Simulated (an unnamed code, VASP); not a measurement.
## One calculation of Rh, two programs

File INCAR:

```
  ALGO = Fast
  EDIFF = 1E-7
  ENCUT = 520
  GGA = PE
  ISIF = 2
  ISMEAR = 0
  LASPH = T
  LCHARG = F
  LREAL = F
  LWAVE = F
  NBANDS = 14
  NELM = 100
  PREC = Accurate
  SIGMA = 0.15
```

File KPOINTS:

```
k-points
0
Gamma
  26 26 26
```

The input POSCAR:

```
Rh
1.0
    0.0000000000      1.8192171413      1.8670912766
    1.8192171413      0.0000000000      1.8670912766
    1.8192171413      1.8192171413      0.0000000000
Rh
1
Direct
    0.0000000000      0.0000000000      0.0000000000
```

Input for the unnamed code:

```yaml
crystal:
  lattice:
    - [0.0, 1.8192171413, 1.8670912766]
    - [1.8192171413, 0.0, 1.8670912766]
    - [1.8192171413, 1.8192171413, 0.0]
  atoms:
    - { symbol: Rh, position: [0.0, 0.0, 0.0] }
basis:
  ecutwfc: 420
kpoints:
  mp_grid: { grid: [26, 26, 26] }
hamiltonian:
  xc: pbe
scf:
  occupations: { method: gaussian, width: 0.15 }
output:
  forces: true
  stress: true
  eigenvalues: true
```

Change from the starting cell: strain -0.050 along x and y, -0.025 along z, atoms carried along.

Alike in both runs: task single point; functional PBE; k mesh 26 × 26 × 26; occupations gaussian, width 0.15 eV; no spin polarisation.

|  | VASP | unnamed code |
| --- | --- | --- |
| version | VASP 6.6.1 | unnamed code |
| potentials or method | VASP PAW PBE potentials, release 64 (Rh_pv) | scalar-relativistic, plane waves, PAW |
| plane-wave cutoff (eV) | 520 | 420 |
| valence electrons in the cell | 15 | 17 |

```tsv
	VASP	unnamed code	unnamed code less VASP
gap on the k mesh at the Fermi level (eV)	none	none	-
pressure (GPa)	46.0	45.9	-0.10
traceless stress, the component that is largest in VASP (GPa)	-5.91	-5.92	-0.011
```

A gap of «none» marks a metal or a gap that the smearing closes. Both programs put the cell under a high pressure, so it lies far from rest at this level. With one functional, cell and mesh, what is left measures potentials, basis and numerics. VASP's potentials hold 15 valence electrons a cell and the unnamed code's 17, so a difference there can come from the potentials and not from the codes.

Cost of the runs:

|  | unnamed code | VASP |
| --- | --- | --- |
| wall time | 5.6 s | not given |
| run on | 2 threads | 1 core |
| processor | Intel Xeon at 2.7 GHz | Intel Xeon 8259CL |
| launch command | `dft run input.yaml --threads 2 --pin off --max-ram 5120MiB --backend cpu --events-out ev --progress --plain --runs-dir out` | `mpirun -np 1 vasp_std > vasp.out` |

Each time is that of a single run on a host shared with other jobs, which can slow it. A time includes anything else that the run computed. The unnamed code was a development build. These times show the scale of the cost.
